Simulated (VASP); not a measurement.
# Ta2HN: single point with PBE+D3(BJ)

Ta2HN, a slab with vacuum:

```
CELL_PARAMETERS angstrom
3.07086 0.00000 0.00000
-1.53543 2.65944 0.00000
0.00000 0.00000 19.35702
ATOMIC_POSITIONS crystal
Ta 0.33333 0.66667 0.32841
Ta 0.66667 0.33333 0.20664
N 0.00000 0.00000 0.26753
H 0.77778 0.22222 0.39763
```

```yaml
Program: VASP 6.6.1
Task: single point
Functional: PBE
Dispersion: D3(BJ)
Potentials_or_basis: VASP PAW PBE potentials, release 64 (Ta_pv, N, H)
Cutoff: 520 eV
k_mesh: 9 × 9 × 1
Occupations: gaussian, width 0.1 eV
Spin: collinear spin
Starting_moments: "[0.0, 0.0, 0.0, 1.0] μB"
```

The largest force is 1.095 eV/Å, the band gap on the k mesh is zero (filled and empty bands overlap) and the net moment is 0.00 μB per cell. The valence electrons inside the program's atomic spheres are Ta 8.95, 8.85; N 3.79; H 0.51 and the dispersion energy per atom is -0.241 eV.

Forces on the atoms (eV/Å):
```
Ta  -0.159  0.092  1.079
Ta  -0.060  0.035 -0.682
N    0.142 -0.082  0.252
H    0.077 -0.044 -0.649
```

Levels at points of the mesh, in eV from the Fermi level:
Spin up:
| k point | band 11 | band 12 | band 13 | band 14 | band 15 | band 16 | band 17 | band 18 |
| --- | --- | --- | --- | --- | --- | --- | --- | --- |
| (0.00, 0.00, 0.00) | -5.60 | -2.12 | -1.03 | -0.88 | -0.83 | 1.10 | 1.14 | 1.21 |
Spin down:
```csv
k point,band 10,band 11,band 12,band 13,band 14,band 15,band 16,band 17,band 18,band 19
"(0.00, 0.00, 0.00)",-6.78,-5.60,-2.12,-1.03,-0.88,-0.83,1.10,1.14,1.21,2.11
```

It took 8.7 min on 1 thread of Oxide Virtual Turin-like Processor (shared host), peak memory 0.41 GiB.

Caveat: spin-orbit coupling is left out, which moves the levels of the heavy elements.
